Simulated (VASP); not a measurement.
Wanted: the native input for a VASP 6.6.1 run.

```yaml
Task: single point
Functional: PBE
Potentials_or_basis: VASP PAW PBE potentials, release 64 (Ti_sv, Al, Ru_pv)
Cutoff: 550 eV
k_mesh: 6 × 6 × 2
Occupations: gaussian, width 0.1 eV
Spin: no spin polarisation
Dipole_correction: no
Second_try: not_converged
Further_INCAR_settings: ALGO = All; EDIFF = 1e-06; NBANDS = 32
```

The structure of Ti2Al3Ru lies in POSCAR:

```
Ti2Al3Ru
1.0
    4.0620661000      0.0000000000      0.0000000000
   -2.0310330500      3.5178524300      0.0000000000
    0.0000000000      0.0000000000      7.5640209500
Ti Al Ru
2 3 1
Direct
    0.0000000000      0.0000000000      0.7246367600
    0.0000000000      0.0000000000      0.2753632400
    0.3333333300      0.6666666700      0.0000000000
    0.6666666700      0.3333333300      0.0000000000
    0.0000000000      0.0000000000      0.5000000000
    0.0000000000      0.0000000000      0.0000000000
```

The cell was generated, and may not be a known phase.

One way to write it, as run:

INCAR

```
SYSTEM = Ti2Al3Ru
PREC     = Accurate       ! precision mode
ENCUT    = 550            ! plane-wave cutoff, eV
EDIFF    = 1E-6           ! SCF threshold, eV
ISMEAR   = 0              ! smearing method
SIGMA    = 0.1            ! smearing width, eV
LREAL    = .FALSE.        ! projectors in reciprocal space
LASPH    = .TRUE.         ! aspherical terms in the spheres
NELM     = 300            ! most SCF steps
ALGO     = All            ! electronic algorithm
ISIF     = 2              ! what is computed and relaxed
LWAVE    = .FALSE.        ! write WAVECAR
LCHARG   = .FALSE.        ! write CHGCAR
GGA      = PE             ! functional
NBANDS   = 32             ! bands
GGA_COMPAT= .FALSE.      
ISEARCH  = 1            
KPAR     = 4
```

KPOINTS

```
regular mesh
0
G
  6 6 2
  0 0 0
```

Potentials or basis: VASP PAW PBE potentials, release 64 (Ti_sv, Al, Ru_pv).

Command:

```sh
$ cat potpaw_PBE.64/Ti_sv/POTCAR potpaw_PBE.64/Al/POTCAR potpaw_PBE.64/Ru_pv/POTCAR > POTCAR
$ mpirun -np 4 vasp_std > vasp.out
```

Results of the run:

| Property | Result |
| --- | --- |
| Pressure | 57.7 GPa |
| Largest force | 16.098 eV/Å |
| Band gap on the k mesh | zero (an odd number of electrons rules out a gap without spin polarisation) |

Caveat: the k points lie up to 0.42 Å⁻¹ apart, too coarse for converged energies and pressures of a metal; atoms lie so close that the PAW spheres overlap strongly, which falsifies energies and pressures; forces of over 1 eV/Å act on the atoms, so gaps and moduli don't describe the material at rest.

Wall time 28 s on 4 MPI ranks on Intel(R) Xeon(R) 6975P-C (Granite Rapids), on a shared host, peak memory 0.28 GiB a rank.
